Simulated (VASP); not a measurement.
# NaH (P1) in VASP: further runs

NaH is run at these levels: PBEsol; tasks: single point.

All numbers are computed with VASP 6.6.1; they aren't measurements. Logs are shortened: lines on timing, memory, paths and dates and some standing lists are left out, and cuts for length are marked.

## (1) The cell of the first run

The typed cell holds 16 atoms: a = 6.947 Å, b = 6.947 Å, c = 6.947 Å, α = 60.00°, β = 60.00°, γ = 60.00°.

## (2) Single point, PBEsol

File INCAR:

```
SYSTEM = NaH
PREC = Accurate ; ENCUT = 400
EDIFF = 1E-6 ; ISMEAR = -1
SIGMA = 0.0689 ; LREAL = Auto
LASPH = .TRUE. ; NELM = 120
ALGO = Normal ; ISIF = 2
LWAVE = .FALSE. ; LCHARG = .FALSE.
GGA = PS ; NBANDS = 46
GGA_COMPAT = .FALSE. ; ISYM = -1
```

File KPOINTS:

```
explicit points
4
Reciprocal
  0.25000000   0.25000000   0.25000000 2
  0.25000000   0.25000000   0.75000000 2
  0.25000000   0.75000000   0.25000000 2
  0.25000000   0.75000000   0.75000000 2
```

File POSCAR:

```
NaH
1.0
   -4.9123188227     -4.9123188227      0.0000000000
    0.0000000000     -4.9123188227      4.9123188227
   -4.9123188227      0.0000000000      4.9123188227
Na H
8 8
Direct
    0.5180456709     -0.0360710504      0.0139672327
   -0.1055691861      0.0540244861      0.0703546558
    0.4649045761      0.5488423283      0.0052526110
    0.0242381458      0.4713752473      0.0081730241
    0.5285289074     -0.0345473301      0.4956491197
   -0.0268909663     -0.0119611536      0.5535819433
    0.4750248476      0.4770631925      0.5825453525
    0.0220776590      0.4772366340      0.5110959998
    0.7518749563      0.2782469032      0.3288128394
    0.2978553618      0.2585458204      0.2163183088
    0.7607310590      0.7234623053      0.3053096825
    0.2115510083      0.7846048148      0.2553221900
    0.7459300042      0.2277714538      0.7973922584
    0.1992637358      0.2605769385      0.7578988935
    0.7084076025      0.7699770997      0.7749232363
    0.2488428671      0.7603693154      0.7732640403
```

Potentials or basis: VASP PAW PBE potentials, release 64 (Na_pv, H).

Launch:

```
> cat potpaw_PBE.64/Na_pv/POTCAR potpaw_PBE.64/H/POTCAR > POTCAR
> mpirun -np 1 vasp_std > vasp.out
```

OUTCAR:

```text
SYSTEM = NaH
   PREC = Accurate
   ENCUT = 400
   EDIFF = 1E-6
   ISMEAR = -1
   LREAL = Auto
   LASPH = .TRUE.
   NELM = 120
   ISIF = 2
   GGA = PS
   ISYM = -1

 ion  position               nearest neighbor table
   1  0.518  0.964  0.014-
   2  0.894  0.054  0.070-
   3  0.465  0.549  0.005-
   4  0.024  0.471  0.008-
   5  0.529  0.965  0.496-
   6  0.973  0.988  0.554-
[... 8 lines left out ...]
  15  0.708  0.770  0.775-
  16  0.249  0.760  0.773-

IMPORTANT INFORMATION: All symmetrisations will be switched off!
NOSYMM: (Re-)initialisation of all symmetry stuff for point group C_1.

----------------------------------------------------------------------------------------

                                     Primitive cell

  volume of cell :     237.0771

  direct lattice vectors                    reciprocal lattice vectors
    -4.912318823 -4.912318823  0.000000000    -0.101784924 -0.101784924 -0.101784924
     0.000000000 -4.912318823  4.912318823     0.101784924 -0.101784924  0.101784924
    -4.912318823  0.000000000  4.912318823    -0.101784924  0.101784924  0.101784924

  length of vectors
     6.947067902  6.947067902  6.947067902     0.176296661  0.176296661  0.176296661

  position of ions in fractional coordinates (direct lattice)
     0.518045671  0.963928950  0.013967233
     0.894430814  0.054024486  0.070354656
     0.464904576  0.548842328  0.005252611
     0.024238146  0.471375247  0.008173024
     0.528528907  0.965452670  0.495649120
     0.973109034  0.988038846  0.553581943
[... 8 lines left out ...]
     0.708407603  0.769977100  0.774923236
     0.248842867  0.760369315  0.773264040

  ion indices of the primitive-cell ions
   primitive index   ion index
                 1           1
                 2           2
                 3           3
                 4           4
                 5           5
                 6           6
[... 8 lines left out ...]
                15          15
                16          16

----------------------------------------------------------------------------------------

 KPOINTS: explicit points

Read explicit list of k-points.

 Found      4 k-points:

[... 22 lines left out ...]
   ENCUT  =  400.0 eV  29.40 Ry    5.42 a.u.  11.33 11.33 11.33*2*pi/ulx,y,z
   NELM   =    120;   NELMIN=  2; NELMDL= -5     # of ELM steps
   EDIFF  = 0.1E-05   stopping-criterion for ELM
   LREAL  =      T    real-space projection
   EDIFFG = 0.1E-04   stopping-criterion for IOM
   NSW    =      0    number of steps for IOM
   IBRION =     -1    ionic relax: 0-MD 1-quasi-New 2-CG
   NFREE  =      0    steps in history (QN), initial steepest desc. (CG)
   ISIF   =      2    stress and relaxation
   ISYM   =     -1    0-nonsym 1-usesym 2-fastsym
   POTIM  = 0.5000    time-step for ionic-motion
   TEBEG  =    0.0;   TEEND  =   0.0 temperature during run
   PSTRESS=    0.0 pullay stress
   NELECT =      64.0000    total number of electrons
   NUPDOWN=      -1.0000    fix difference up-down
   EMIN   =  10.00;   EMAX   =-10.00  energy-range for DOS
   EFERMI =   0.00;   METHOD = LEGACY
   ISMEAR =    -1;   SIGMA  =   0.07  broadening in eV -4-tet -1-fermi 0-gaus
   EFERMI_NEDOS =   21; number of points for ismear=-14 and -15
   IALGO  =     38    algorithm
   IMIX   =      4    mixing-type and parameters
     AMIX     =   0.40;   BMIX     =  1.00
     AMIX_MAG =   1.60;   BMIX_MAG =  1.00
  volume/ion in A,a.u.               =      14.82        99.99
  Fermi-wavevector in a.u.,A,eV,Ry     =   1.058047  1.999419 15.231224  1.119463
  Thomas-Fermi vector in A             =   2.193342
   LORBIT       =      0    0 simple, 1 ext, 2 COOP (PROOUT), +10 PAW based schemes
   GGA     = PS    functional components
   LHFCALC =     F    Hartree Fock is set to
   AEXX    =    0.0000 exact exchange contribution
   IVDW    =     0    specifies the selected vdW correction
   LEPSILON=     F    determine dielectric tensor
   LRPA    =     F    only Hartree local field effects (RPA)
 non-spin polarized calculation
  energy-cutoff  :      400.00
  volume of cell :      237.08
 maximum number of plane-waves:      4321
 NGX is ok and might be reduce to    48

 number of electron      64.0000007 magnetization

 Free energy of the ion-electron system (eV)
  ---------------------------------------------------
  ext. energy  EPLUGINS =         0.00000000
  ---------------------------------------------------
  free energy    TOTEN  =       -39.57978294 eV

  energy without entropy =      -39.57978294  energy(sigma->0) =      -39.57978294

 E-fermi :   0.4093     XC(G=0):  -7.7004

 val. band max:       -1.2628047530   @ k =   0.2500   0.7500   0.7500
 cond. band min:       2.5007922629   @ k =   0.2500   0.2500   0.2500
 fundamental gap:      3.7635970159
 Fermi energy:         0.4093477586

 k-point     1 :       0.2500    0.2500    0.2500
  band No.  band energies     occupation
      1     -23.5952      2.00000
      2     -23.5444      2.00000
      3     -23.5366      2.00000
      4     -23.5192      2.00000
      5     -23.4958      2.00000
      6     -23.4930      2.00000
[... 177 lines left out ...]
     43       6.4143      0.00000
     44       6.5459      0.00000
 [bands above 44 left out]

------------------------ aborting loop because EDIFF is reached ----------------------------------------

  FORCE on cell =-STRESS in cart. coord.  units (eV):
  Direction    XX          YY          ZZ          XY          YZ          ZX
  --------------------------------------------------------------------------------------
  -------------------------------------------------------------------------------------
  Total       -1.3940822     -1.4327678     -1.3124947     -0.1741263      0.4623446     -0.4028936
  in kB       -9.4212675     -9.6827063     -8.8698954     -1.1767528      3.1245450     -2.7227724
  external PRESSURE =      -9.3246231 kB  Pullay stress =       0.0000000 kB

 VOLUME and BASIS-vectors are now :
 -----------------------------------------------------------------------------
  energy-cutoff  :      400.00
  volume of cell :      237.08
      direct lattice vectors                 reciprocal lattice vectors
    -4.912318823 -4.912318823  0.000000000    -0.101784924 -0.101784924 -0.101784924
     0.000000000 -4.912318823  4.912318823     0.101784924 -0.101784924  0.101784924
    -4.912318823  0.000000000  4.912318823    -0.101784924  0.101784924  0.101784924

 POSITION                                       TOTAL-FORCE (eV/Angst)
 -----------------------------------------------------------------------------------
     -2.61342     -7.27993      4.80374         0.083466      0.188117      0.487267
     -4.73933     -4.65911      0.61099        -0.498656     -0.442803     -0.527970
     -2.30956     -4.97985      2.72189        -0.152242      0.117845      0.110015
     -0.15921     -2.43461      2.35569        -0.089911      0.132720      0.413924
     -5.03109     -7.33891      7.17740         0.150791      0.275640      0.748400
     -7.49959     -9.63378      7.57293        -0.092465     -0.262790     -0.130834
[... 8 lines left out ...]
     -7.28659     -7.26230      7.58904        -0.248333     -0.099521     -0.246810
     -5.02092     -4.95757      7.53370         0.256023      0.200571     -0.233565
 -----------------------------------------------------------------------------------
    total drift:                                0.000135      0.001347     -0.000114

  FREE ENERGIE OF THE ION-ELECTRON SYSTEM (eV)
  ---------------------------------------------------
  free  energy   TOTEN  =       -39.5797829426 eV

  energy  without entropy=      -39.5797829425  energy(sigma->0) =      -39.57978294
```

OSZICAR:

```text
N       E                     dE             d eps       ncg     rms          rms(c)
DAV:   1     0.567422985456E+03    0.56742E+03   -0.28880E+04   376   0.131E+03
DAV:   2     0.517402578569E+01   -0.56225E+03   -0.54507E+03   368   0.394E+02
DAV:   3    -0.413130104259E+02   -0.46487E+02   -0.46093E+02   428   0.135E+02
DAV:   4    -0.427696088290E+02   -0.14566E+01   -0.14529E+01   424   0.241E+01
DAV:   5    -0.427936302736E+02   -0.24021E-01   -0.24020E-01   406   0.341E+00    0.833E+00
DAV:   6    -0.402316156628E+02    0.25620E+01   -0.16195E+00   444   0.634E+00    0.385E+00
DAV:   7    -0.395529055517E+02    0.67871E+00   -0.17451E+00   424   0.455E+00    0.979E-01
DAV:   8    -0.395813949882E+02   -0.28489E-01   -0.95104E-02   410   0.240E+00    0.238E-01
DAV:   9    -0.395797917836E+02    0.16032E-02   -0.10583E-02   474   0.867E-01    0.548E-02
DAV:  10    -0.395797764213E+02    0.15362E-04   -0.65527E-04   410   0.184E-01    0.244E-02
DAV:  11    -0.395797838123E+02   -0.73910E-05   -0.51278E-05   410   0.570E-02    0.108E-02
DAV:  12    -0.395797826643E+02    0.11480E-05   -0.68722E-06   354   0.176E-02    0.200E-03
DAV:  13    -0.395797829426E+02   -0.27830E-06   -0.91665E-07   282   0.624E-03
   1 F= -.39579783E+02 E0= -.39579783E+02  d E =-.101602E-09
```

It took 52 s on 1 thread of Intel Xeon Platinum 8488C (Sapphire Rapids), shared host; peak memory 0.3 GiB.

What came out:

```
Free energy            : -39.5798 eV
Pressure               : -0.9 GPa
Largest force          : 0.851 eV/Å
Band gap on the k mesh : 3.76 eV (least direct gap 3.92 eV)
```

Forces in eV/Å, atoms in the order of the input:
```
Na   0.083  0.188  0.487
Na  -0.499 -0.443 -0.528
Na  -0.152  0.118  0.110
Na  -0.090  0.133  0.414
Na   0.151  0.276  0.748
Na  -0.092 -0.263 -0.131
Na   0.143 -0.259 -0.324
Na   0.340  0.019 -0.049
H    0.357  0.207 -0.436
H   -0.133  0.168  0.082
H    0.281 -0.063 -0.133
H   -0.216  0.032  0.065
H    0.255 -0.007  0.036
H   -0.436 -0.206  0.140
H   -0.248 -0.100 -0.247
H    0.256  0.201 -0.234
```

Stress tensor (GPa, compression positive):
```
-0.94 -0.12 -0.27
-0.12 -0.97  0.31
-0.27  0.31 -0.89
```

Caveat: the atoms stand as in a frame of molecular dynamics; the PAW data sets were made with another functional, which shifts forces and pressure a little; a shifted mesh leaves out Γ, where band edges can lie.

## (3) Single point, PBEsol

File INCAR:

```
PREC = Accurate ; ENCUT = 400
EDIFF = 1E-6 ; ISMEAR = -1
SIGMA = 0.0689 ; LREAL = Auto
LASPH = True ; NELM = 120
ALGO = Normal ; ISIF = 2
LWAVE = False ; LCHARG = False
GGA = PS ; NBANDS = 46
GGA_COMPAT = False ; ISYM = -1
```

KPOINTS is that of step 2.

File POSCAR:

```
NaH
1.0
   -4.9123188227     -4.9123188227      0.0000000000
    0.0000000000     -4.9123188227      4.9123188227
   -4.9123188227      0.0000000000      4.9123188227
Na H
8 8
Direct
    0.4596072815     -0.0323432794      0.0531432322
   -0.1402157565      0.0893277729      0.0717499236
    0.4312899013      0.5440156872      0.0567686077
   -0.0025028913      0.4522703188      0.0691192922
    0.5088978526     -0.0425934284      0.5590175636
    0.0088176280     -0.0512900341      0.5869952876
    0.5401390048      0.4448644477      0.5934156770
    0.0226443975      0.4908550497      0.5292796730
    0.6570840812      0.2942973679      0.3394434604
    0.2286306204      0.2288016191      0.2757991793
    0.7334846597      0.7885529502      0.2993414217
    0.2293121722      0.6780373221      0.3663387017
    0.7877784687      0.2666349737      0.7335873607
    0.2183566537      0.2548758631      0.8060780749
    0.7278452660      0.7136914615      0.8696373656
    0.2476975831      0.6905308109      0.8205653268
```

Potentials or basis: VASP PAW PBE potentials, release 64 (Na_pv, H).

Launch:

```
> cat potpaw_PBE.64/Na_pv/POTCAR potpaw_PBE.64/H/POTCAR > POTCAR
> mpirun -np 1 vasp_std > vasp.out
```

It took 54 s on 1 thread of Intel Xeon Platinum 8488C (Sapphire Rapids), shared host; peak memory 0.3 GiB.

The run converged. Its results:

```yaml
Free_energy: -39.2502 eV
Pressure: -0.2 GPa
Largest_force: 1.118 eV/Å
Band_gap_on_the_k_mesh: 3.54 eV (least direct gap 3.70 eV)
```

Forces in eV/Å, atoms in the order of the input:
```
Na  -0.220  0.074  0.355
Na  -0.257 -0.242 -0.386
Na  -0.397  0.168  0.047
Na   0.297 -0.147  0.269
Na   0.211  0.056  0.482
Na  -0.023 -0.050 -0.071
Na   1.076  0.202  0.229
Na  -0.051  0.607 -0.008
H   -0.131  0.001 -0.740
H   -0.349 -0.052  0.048
H   -0.058  0.206 -0.246
H    0.247 -0.904  0.260
H   -0.636  0.226  0.112
H   -0.277  0.276 -0.200
H    0.392 -0.143 -0.203
H    0.177 -0.276  0.051
```

Stress tensor (GPa, compression positive):
```
-0.09  0.15 -0.28
 0.15 -0.46 -0.02
-0.28 -0.02 -0.17
```

Levels at points of the mesh, in eV from the valence-band top:
| k point | band 30 | band 31 | band 32 | band 33 | band 34 | band 35 |
| --- | --- | --- | --- | --- | --- | --- |
| (0.25, 0.25, 0.25) | -0.35 | -0.25 | -0.16 | 3.54 | 3.69 | 3.91 |

Caveat: the atoms stand as in a frame of molecular dynamics; the PAW data sets were made with another functional, which shifts forces and pressure a little; a shifted mesh leaves out Γ, where band edges can lie. A k mesh can miss the band edges.

## (4) Single point, PBEsol

File INCAR:

```
SYSTEM = NaH
  PREC = Accurate
  ENCUT = 400
  EDIFF = 1E-6
  ISMEAR = -1
  SIGMA = 0.0689
  LREAL = Auto
  LASPH = .True.
  NELM = 120
  ALGO = Normal
  ISIF = 2
  LWAVE = .False.
  LCHARG = .False.
  GGA = PS
  NBANDS = 46
  GGA_COMPAT = .False.
  ISYM = -1
```

KPOINTS is that of step 3.

File POSCAR:

```
NaH
1.0
   -4.9123188227     -4.9123188227      0.0000000000
    0.0000000000     -4.9123188227      4.9123188227
   -4.9123188227      0.0000000000      4.9123188227
Na H
8 8
Direct
    0.4530927410     -0.0271244609      0.0455794927
   -0.1106182273      0.0722430715      0.0616187611
    0.4123476250      0.4925830524      0.1153709725
   -0.0349108041      0.4748280973      0.1254385194
    0.5046356089     -0.0422814576      0.6273507708
    0.0328399898     -0.0332825506      0.5630738964
    0.5467635748      0.4591204442      0.5599050264
    0.0237369569      0.5085051663      0.5717787467
    0.7407491515      0.2023248156      0.3553503066
    0.2293436238      0.1631681552      0.3762610015
    0.7746639901      0.7096065271      0.3728867295
    0.2608366937      0.7110126859      0.3380165376
    0.6917954886      0.1351337370      0.8428640627
    0.0997274439      0.3128441079      0.8613502406
    0.6793155372      0.6429636622      0.9492654423
    0.1953951962      0.7355260581      0.8685758506
```

Launch:

```
> cat potpaw_PBE.64/Na_pv/POTCAR potpaw_PBE.64/H/POTCAR > POTCAR
> mpirun -np 1 vasp_std > vasp.out
```

It took 61 s on 1 thread of Intel Xeon Platinum 8488C (Sapphire Rapids), shared host; peak memory 0.3 GiB.

Results (log left out):

| Quantity | Value |
| --- | --- |
| Free energy | -38.8607 eV |
| Pressure | 0.1 GPa |
| Largest force | 1.155 eV/Å |
| Band gap on the k mesh | 3.34 eV (least direct gap 3.65 eV) |

Forces on the atoms (eV/Å):
```
Na  -0.360  0.501  0.524
Na  -0.247  0.211 -0.353
Na  -0.055  0.063 -0.170
Na   0.286 -0.149 -0.076
Na   0.365  0.153 -0.414
Na  -0.083  0.742  0.100
Na   0.171  0.097  0.344
Na   0.467  0.226  0.055
H   -0.023  0.179  0.172
H    0.133 -1.079  0.188
H    0.108  0.231 -0.015
H   -0.102  0.026  0.225
H    0.043 -0.624  0.216
H   -1.013  0.023 -0.555
H    0.412 -0.469 -0.143
H   -0.101 -0.131 -0.098
```

Stress tensor (GPa, compression positive):
```
-0.77 -0.02 -0.45
-0.02  1.14  0.87
-0.45  0.87 -0.18
```

Levels at points of the mesh, in eV from the valence-band top:
```
           k point  band 28  band 29  band 30  band 31  band 32  band 33  band 34  band 35  band 36  band 37
(0.25, 0.25, 0.25)    -1.03    -0.93    -0.75    -0.50    -0.31     3.34     3.50     3.66     4.21     4.37
```

Caveat: the atoms stand as in a frame of molecular dynamics; the PAW data sets were made with another functional, which shifts forces and pressure a little; a shifted mesh leaves out Γ, where band edges can lie. A k mesh can miss the band edges.

## (5) Summary

| cell | gap on the mesh (eV) | pressure (GPa) | largest force (eV/Å) |
| --- | --- | --- | --- |
| as given, atomic positions A | 3.76 | -0.9 | 0.85 |
| as given, atomic positions B | 3.54 | -0.2 | 1.12 |
| as given, atomic positions C | 3.34 | 0.1 | 1.15 |

Alike in all rows: task single point; level PBEsol; potentials or basis VASP PAW PBE potentials, release 64 (Na_pv, H); no spin polarisation; k mesh 2 × 2 × 2, shifted; cutoff (eV) 400; smearing fermi-dirac 0.0689 eV.

Caveats: the atoms stand as in a frame of molecular dynamics; the PAW data sets were made with another functional, which shifts forces and pressure a little; a shifted mesh leaves out Γ, where band edges can lie.

Absolute energies hang on the potentials; compare differences alone.
